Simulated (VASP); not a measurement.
# ZrS2 in VASP: notebook, part 3 of 3

VASP 6.6.1. The steps go on from the part before.

### Step 5. Single point, LDA

Input file INCAR:

```
SYSTEM = ZrS2
PREC = Accurate
ENCUT = 400
EDIFF = 1E-6
ISMEAR = -1
SIGMA = 0.05
LREAL = .FALSE.
LASPH = .TRUE.
NELM = 120
ALGO = Normal
ISIF = 2
LWAVE = .FALSE.
LCHARG = .FALSE.
NBANDS = 127
GGA_COMPAT = .FALSE.
NELMDL = -8
```

Input file KPOINTS:

```
Automatic mesh
0
G
  1 1 1
  0 0 0
```

Input file POSCAR:

```
ZrS2
1.0
   11.0400000000      0.0000000000      0.0000000000
   -5.5200000000      9.5609200000      0.0000000000
    0.0000000000      0.0000000000     13.9000000000
Zr S
9 18
Direct
    0.0133292914      0.0060245248      0.1800000000
    0.0172175717      0.3213916652      0.1820719424
    0.0156156588      0.6564849408      0.1516187050
    0.3433720783     -0.0073319304      0.1754028777
    0.3406941514      0.3319136652      0.1754964029
    0.3476374440      0.6596227141      0.1764028777
    0.6808171903      0.0109822067      0.1672877698
    0.6713471915      0.3399045280      0.1743381295
    0.6804167539      0.6669023483      0.2071510791
    0.2190857668      0.1146751568      0.2748057554
    0.1159597789      0.2249992679      0.0658633094
    0.2324468024      0.4400204164      0.2867410072
    0.1338541730      0.5602808098      0.0677482014
    0.2137151056      0.7700932546      0.2694388489
    0.1106278598      0.8975600674      0.0664388489
    0.5612743918      0.1271321170      0.2798992806
    0.4592707014      0.2425812579      0.0785539568
    0.5570743509      0.4276994264      0.2857122302
    0.4588264960      0.5589211080      0.0897985612
    0.5444257547      0.7953732486      0.2800359712
    0.4285658451      0.8845592265      0.0717122302
    0.8771953848      0.1051154073      0.2771510791
    0.7844811774      0.2248319199      0.0794460432
    0.8979547627      0.4598406848      0.2576834532
    0.7789298171      0.5745263008      0.0713812950
    0.9049771572      0.7913673580      0.2859712230
    0.7254208939      0.8541751212      0.0830071942
```

Potentials or basis: VASP PAW LDA potentials, release 64 (Zr_sv, S).

Launch:

```sh
> cat potpaw_LDA.64/Zr_sv/POTCAR potpaw_LDA.64/S/POTCAR > POTCAR
> mpirun -np 1 vasp_gam > vasp.out
```

OUTCAR:

```text
SYSTEM = ZrS2
   PREC = Accurate
   ENCUT = 400
   EDIFF = 1E-6
   ISMEAR = -1
   LREAL = .FALSE.
   LASPH = .TRUE.
   NELM = 120
   ISIF = 2
   NELMDL = -8

 ion  position               nearest neighbor table
   1  0.013  0.006  0.180-  10 2.37  15 2.52  26 2.53  11 2.63  22 2.63  27 3.07   2 3.46   5 3.61
                             7 3.70   4 3.72   9 3.73   3 3.89
   2  0.017  0.321  0.182-  11 2.47  22 2.48  12 2.52  23 2.65  24 2.68  13 2.78   1 3.46   5 3.52
                             7 3.58   6 3.69   3 3.73
   3  0.016  0.656  0.152-  13 2.36  24 2.40  14 2.51  25 2.55  15 2.61  26 3.00   6 3.66   8 3.67
                             4 3.68   2 3.73   9 3.84   1 3.89
[... 379 lines left out ...]
  external PRESSURE =      -2.4336329 kB  Pullay stress =       0.0000000 kB

 VOLUME and BASIS-vectors are now :
 -----------------------------------------------------------------------------
  energy-cutoff  :      400.00
  volume of cell :     1467.18
      direct lattice vectors                 reciprocal lattice vectors
    11.040000000  0.000000000  0.000000000     0.090579710  0.052296223  0.000000000
    -5.520000000  9.560920000  0.000000000     0.000000000  0.104592445  0.000000000
     0.000000000  0.000000000 13.900000000     0.000000000  0.000000000  0.071942446

 POSITION                                       TOTAL-FORCE (eV/Angst)
 -----------------------------------------------------------------------------------
      0.11390      0.05760      2.50200         0.363432     -1.214506     -0.744026
     -1.58400      3.07280      2.53080        -0.817906      0.794689     -0.192806
     -3.45140      6.27660      2.10750        -0.521656      0.793170      0.067941
     -1.68870      9.49082      2.43810        -0.269757      0.065080      0.513154
      1.92910      3.17340      2.43940         0.285550      0.326742      0.138818
      0.19680      6.30660      2.45200        -0.773599      0.533706      0.723665
[... 19 lines left out ...]
      5.62260      7.56620      3.97500        -0.067862      0.039571     -0.287800
      3.29360      8.16670      1.15380         1.438165      0.218503     -0.399437
 -----------------------------------------------------------------------------------
    total drift:                               -0.000435     -0.000355     -0.001351

  FREE ENERGIE OF THE ION-ELECTRON SYSTEM (eV)
  ---------------------------------------------------
  free  energy   TOTEN  =      -205.8323994816 eV

  energy  without entropy=     -205.8323920024  energy(sigma->0) =     -205.83239574
```

stdout:

```text
POSCAR found type information on POSCAR ZrS
 POSCAR found :  2 types and      27 ions
 scaLAPACK will be used
 -----------------------------------------------------------------------------
|                                                                             |
|                                                                             |
|     You have a (more or less) 'large supercell' and for larger cells it     |
|     might be more efficient to use real-space projection operators.         |
|     Therefore, try LREAL= Auto in the INCAR file.                           |
|     Mind: For very accurate calculation, you might also keep the            |
|     reciprocal projection scheme (i.e. LREAL=.FALSE.).                      |
|                                                                             |
 -----------------------------------------------------------------------------

 LDA part: xc-table for (Slater(with rela. corr.)+CA(PZ))
 , standard interpolation
 POSCAR, INCAR and KPOINTS ok, starting setup
 FFT: planning ... GRIDC
 FFT: planning ... GRID_SOFT
 FFT: planning ... GRID
 WAVECAR not read
 entering main loop
```

Run time: 2.9 min. Hardware: 1 thread of Intel Xeon 6975P-C (Granite Rapids), shared host; peak memory 0.65 GiB.

What came out:

* Free energy: -205.8324 eV
* Largest force: 1.509 eV/Å

Forces on the atoms (eV/Å):
```
Zr   0.363 -1.215 -0.744
Zr  -0.818  0.795 -0.193
Zr  -0.522  0.793  0.068
Zr  -0.270  0.065  0.513
Zr   0.286  0.327  0.139
Zr  -0.774  0.534  0.724
Zr  -1.177 -0.763  0.521
Zr   0.553 -0.173 -0.249
Zr  -0.035  0.367 -0.529
S    0.159 -0.142  0.436
S   -0.157 -0.007  0.820
S   -0.609  0.041 -0.565
S    0.075 -0.884 -0.342
S   -0.113  0.567  0.004
S   -0.154  0.377  0.692
S   -0.193 -0.687 -0.593
S   -0.283 -0.929 -0.906
S   -0.640  0.584  0.135
S    0.281 -0.403 -0.800
S    0.720 -0.266  0.389
S    0.631  0.020 -0.302
S    0.807  0.572  0.274
S    0.216  0.650 -0.636
S    0.700 -0.312  0.885
S   -0.418 -0.168  0.946
S   -0.068  0.040 -0.288
S    1.438  0.219 -0.399
```

Caveat: the k points lie up to 0.66 Å⁻¹ apart; the atoms stand as in a frame of molecular dynamics; there is no dipole correction, which matters where the two faces differ.

### Step 6. Overview

```tsv
cell	largest force (eV/Å)
as given, atomic positions A	1.26
as given, atomic positions B	1.58
as given, atomic positions C	1.02
as given, atomic positions D	1.51
```

Alike in all rows: task single point; level LDA; potentials or basis VASP PAW LDA potentials, release 64 (Zr_sv, S); no spin polarisation; k mesh 1 × 1 × 1; cutoff (eV) 400; smearing fermi-dirac 0.05 eV.

Caveats: all runs use coarse meshes; there is no dipole correction, which matters where the two faces differ; the atoms stand as in a frame of molecular dynamics (at least some runs).

Absolute energies hang on the potentials; compare differences alone.
